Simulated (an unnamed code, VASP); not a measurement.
**One calculation of GaSb, two programs**

```
Sb Ga
1.0
     0.00000    3.11900    3.11900
     3.11900    0.00000    3.11900
     3.11900    3.11900    0.00000
Sb Ga
1 1
Direct
  0.75000 0.75000 0.75000
  0.00000 0.00000 0.00000
```

Alike in both runs: task single point; functional r2SCAN50; k mesh 4 × 4 × 4; occupations fermi-dirac, width 0.05 eV; no spin polarisation.

```csv
,VASP,unnamed code
version,VASP 6.6.1,unnamed code
potentials or method,"VASP PAW PBE potentials, release 64 (Sb, Ga_d)",unnamed-code PAW
plane-wave cutoff (eV),520,500
valence electrons in the cell,18,28
```

|  | VASP | unnamed code | unnamed code less VASP |
| --- | --- | --- | --- |
| gap on the k mesh at the Fermi level (eV) | 2.89 | 2.52 | -0.373 |
| least direct gap on the mesh (eV) | 2.89 | 2.52 | -0.373 |
| pressure (GPa) | -6.6 | -4.4 | +2.17 |

VASP's potentials were made for PBE, not for r2SCAN50. One of these differences is far larger than is usual between the two programs; its cause wasn't traced. VASP's potentials hold 18 valence electrons a cell and the unnamed code's 28, so a difference there can come from the potentials and not from the codes.

The k mesh is coarse, so the values compare programs but aren't converged. Spin-orbit coupling is off throughout.

Run times:

- unnamed code: 32 s of wall time on 2 threads of an Intel Xeon Platinum 8375C (Ice Lake), started by `dft run input.yaml --threads 2 --pin off --max-ram 5632MiB --backend cpu --events-out ev --progress --plain --runs-dir out`.

Each run was timed once on a shared host, so it is rough. A run may also have computed things that aren't shown. The unnamed code was a development build.
